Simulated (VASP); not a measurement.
Write the native input for VASP 6.6.1 that does the following.

| Property | Result |
| --- | --- |
| Task | single point |
| Functional | PBE |
| Potentials or basis | VASP PAW PBE potentials, release 64 (Ni, Ge_d) |
| Cutoff | 520 eV |
| k mesh | 4 × 3 × 4 |
| Occupations | methfessel-paxton, width 0.1 eV |
| Spin | no spin polarisation |
| Dipole correction | no |
| Further INCAR settings | LREAL = Auto; ALGO = Normal; EDIFF = 1e-07; NBANDS = 214; ISYM = 0 |

The structure of NiGe lies in POSCAR:

```
NiGe
1.0
   -5.3940674199      3.4839932559      5.8446087931
    5.3940674199     -3.4839932559      5.8446087931
    5.3940674199      3.4839932559     -5.8446087931
Ni Ge
16 16
Direct
    0.4704075453      0.0981652646      0.8777577193
    0.4704075453      0.5981652646      0.3777577193
    0.9704075453      0.0981652646      0.3777577193
    0.9704075453      0.5981652646      0.8777577193
    0.0295924547      0.4018347354      0.1222422807
    0.0295924547      0.9018347354      0.6222422807
    0.5295924547      0.4018347354      0.6222422807
    0.5295924547      0.9018347354      0.1222422807
    0.0295924547      0.4073501740      0.6277577193
    0.0295924547      0.9073501740      0.1277577193
    0.5295924547      0.4073501740      0.1277577193
    0.5295924547      0.9073501740      0.6277577193
    0.4704075453      0.0926498260      0.3722422807
    0.4704075453      0.5926498260      0.8722422807
    0.9704075453      0.0926498260      0.8722422807
    0.9704075453      0.5926498260      0.3722422807
    0.1687574195      0.3889509276      0.4701935081
    0.1687574195      0.8889509276      0.9701935081
    0.6687574195      0.3889509276      0.9701935081
    0.6687574195      0.8889509276      0.4701935081
    0.3312425805      0.1110490724      0.5298064919
    0.3312425805      0.6110490724      0.0298064919
    0.8312425805      0.1110490724      0.0298064919
    0.8312425805      0.6110490724      0.5298064919
    0.3312425805      0.3014360885      0.2201935081
    0.3312425805      0.8014360885      0.7201935081
    0.8312425805      0.3014360885      0.7201935081
    0.8312425805      0.8014360885      0.2201935081
    0.1687574195      0.1985639115      0.7798064919
    0.1687574195      0.6985639115      0.2798064919
    0.6687574195      0.1985639115      0.2798064919
    0.6687574195      0.6985639115      0.7798064919
```

These files were run (other wordings do the same):

INCAR

```
PREC = Accurate ; ENCUT = 520
EDIFF = 1E-7 ; ISMEAR = 1
SIGMA = 0.1 ; LREAL = Auto
LASPH = True ; NELM = 80
ALGO = Normal ; ISIF = 2
LWAVE = False ; LCHARG = False
GGA = PE ; NBANDS = 214
ISYM = 0 ; LUSENCCL = False
```

KPOINTS

```
regular mesh
0
Gamma
  4 3 4
```

Potentials or basis: VASP PAW PBE potentials, release 64 (Ni, Ge_d).

Command:

```sh
$ cat potpaw_PBE.64/Ni/POTCAR potpaw_PBE.64/Ge_d/POTCAR > POTCAR
$ mpirun -np 1 vasp_std > vasp.out
```

Results of the run:

The pressure is 0.1 GPa and the largest force is 0.041 eV/Å. The band gap on the k mesh is zero (bands 192 and 193 overlap by 0.55 eV).

Wall time 25 min on 1 × NVIDIA H100 80GB with 1 thread of AMD EPYC 7R13 Processor (Zen 3) (shared host), peak memory 2.6 GiB.
